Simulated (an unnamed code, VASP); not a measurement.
One calculation of Cu, two programs

```
CELL_PARAMETERS angstrom
4.55456 0.00000 0.00000
0.00000 4.55456 0.00000
0.00000 0.00000 4.55456
ATOMIC_POSITIONS crystal
Cu 0.00000 0.00000 0.00000
Cu 0.50000 0.50000 0.50000
Cu 0.25000 0.00000 0.50000
Cu 0.75000 0.00000 0.50000
Cu 0.50000 0.25000 0.00000
Cu 0.50000 0.75000 0.00000
Cu 0.00000 0.50000 0.25000
Cu 0.00000 0.50000 0.75000
```

Alike in both runs: task relaxation of cell and atoms; functional LDA; k mesh 6 × 6 × 6; occupations fermi-dirac, width 0.1 eV; no spin polarisation.

```csv
,VASP,unnamed code
version,VASP 6.6.1,unnamed code
potentials or method,"VASP PAW LDA potentials, release 64 (Cu), cutoff 600 eV","plane waves (420 eV) with PAW, scalar-relativistic"
valence electrons in the cell,88,152
```

```tsv
	VASP	unnamed code	unnamed code less VASP
relaxed volume (Å³/atom)	11.23	11.17	-0.064
relaxed cell length with the largest relative difference (Å)	4.479	4.471	-0.0085
```

LDA's correlation is that of Perdew and Zunger in VASP and of Perdew and Wang (1992) in the unnamed code. VASP's potentials hold 88 valence electrons a cell and the unnamed code's 152, so a difference there can come from the potentials and not from the codes.
